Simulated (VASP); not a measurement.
Write the native input for VASP 6.6.1 that does the following.

```
Task                   : single point
Functional             : PBE
Potentials or basis    : VASP PAW PBE potentials, release 64 (Co, Si)
Cutoff                 : 520 eV
k mesh                 : 12 × 12 × 7
Occupations            : fermi-dirac, width 0.08 eV
Spin                   : no spin polarisation
Dipole correction      : no
Further INCAR settings : ALGO = Normal; EDIFF = 1e-07; NBANDS = 21
```

The structure of CoSi (NiAs type) lies in POSCAR:

```
CoSi
1.0
    3.2986983995      0.0000000000      0.0000000000
   -1.6493491998      2.8567566134      0.0000000000
    0.0000000000      0.0000000000      4.9590924182
Co Si
2 2
Direct
    0.0000000000      0.0000000000      0.0000000000
    0.0000000000      0.0000000000      0.5000000000
    0.3333333333      0.6666666667      0.2500000000
    0.6666666667      0.3333333333      0.7500000000
```

The input as run:

INCAR

```
ALGO = Normal
EDIFF = 1E-7
ENCUT = 520
GGA = PE
ISIF = 2
ISMEAR = -1
LASPH = T
LCHARG = F
LREAL = F
LWAVE = F
NBANDS = 21
NELM = 80
PREC = Accurate
SIGMA = 0.08
```

KPOINTS

```
k-points
0
Gamma
  12 12 7
```

Potentials or basis: VASP PAW PBE potentials, release 64 (Co, Si).

Command:

```sh
$ cat potpaw_PBE.64/Co/POTCAR potpaw_PBE.64/Si/POTCAR > POTCAR
$ mpirun -np 1 vasp_std > vasp.out
```

Results of the run:

| Quantity | Value |
| --- | --- |
| Pressure | 12.4 GPa |
| Band gap on the k mesh | zero (bands 13 and 14 overlap by 2.89 eV) |

Caveat: the cell stands under pressure; the run has no spin polarisation.

It took 35 s on 1 thread of Intel(R) Xeon(R) 6975P-C (Granite Rapids), with other jobs on the host, peak memory 0.21 GiB.
